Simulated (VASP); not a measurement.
Write the native input for VASP 6.6.1 that does the following.

```yaml
Task: single point
Functional: PBE
Potentials_or_basis: VASP PAW PBE potentials, release 64 (Al, N)
Cutoff: 520 eV
k_mesh: 9 × 9 × 5
Occupations: fermi-dirac, width 0.1 eV
Spin: no spin polarisation
Dipole_correction: no
k_mesh_for_the_DOS: 14 × 14 × 8
Occupations_for_the_DOS: tetrahedron
Further_INCAR_settings: ALGO = Normal; EDIFF = 1e-06; NBANDS = 16
```

The system is AlN.

```xyz
4
Lattice="3.1101 0.0000 0.0000 -1.5550 2.6934 0.0000 0.0000 0.0000 4.9766" Properties=species:S:1:pos:R:3 pbc="T T T"
Al    0.0000    1.7956    0.0000
Al    1.5550    0.8978    2.4883
N     0.0000    1.7956    1.9160
N     1.5550    0.8978    4.4043
```

The input as run:

POSCAR

```
AlN
1.0
    3.1100980000      0.0000000000      0.0000000000
   -1.5550490000      2.6934290000      0.0000000000
    0.0000000000      0.0000000000      4.9765570000
Al N
2 2
Direct
    0.3333300000      0.6666700000      0.0000000000
    0.6666600000      0.3333300000      0.5000000000
    0.3333300000      0.6666700000      0.3850000000
    0.6666600000      0.3333300000      0.8850000000
```

INCAR.step1

```
ALGO = Normal
EDIFF = 1E-6
ENCUT = 520
GGA = PE
GGA_COMPAT = F
ISIF = 2
ISMEAR = -1
LASPH = T
LCHARG = T
LORBIT = 11
LREAL = F
LWAVE = F
NBANDS = 16
NEDOS = 2001
NELM = 120
PREC = Accurate
SIGMA = 0.1
```

KPOINTS.step1

```
k-points
0
Gamma
  9 9 5
```

INCAR.step2

```
ALGO = Normal
EDIFF = 1E-6
ENCUT = 520
GGA = PE
GGA_COMPAT = F
ICHARG = 11
ISIF = 2
ISMEAR = -5
LASPH = T
LCHARG = F
LORBIT = 10
LREAL = F
LWAVE = F
NBANDS = 16
NEDOS = 1001
NELM = 120
PREC = Accurate
SIGMA = 0.1
```

KPOINTS.step2

```
k-points
0
Gamma
  14 14 8
```

Potentials or basis: VASP PAW PBE potentials, release 64 (Al, N).

Command:

```sh
$ cat potpaw_PBE.64/Al/POTCAR potpaw_PBE.64/N/POTCAR > POTCAR
$ cp INCAR.step1 INCAR
$ cp KPOINTS.step1 KPOINTS
$ mpirun -np 1 vasp_std > vasp.out
$ cp INCAR.step2 INCAR
$ cp KPOINTS.step2 KPOINTS
$ mpirun -np 1 vasp_std > vasp.out
```

Results of the run:

- Valence electrons inside the program's atomic spheres: Al 0.81; N 3.87

Wall time 92 s on 1 thread of Intel Xeon 8481C (shared host), peak memory 0.27 GiB.
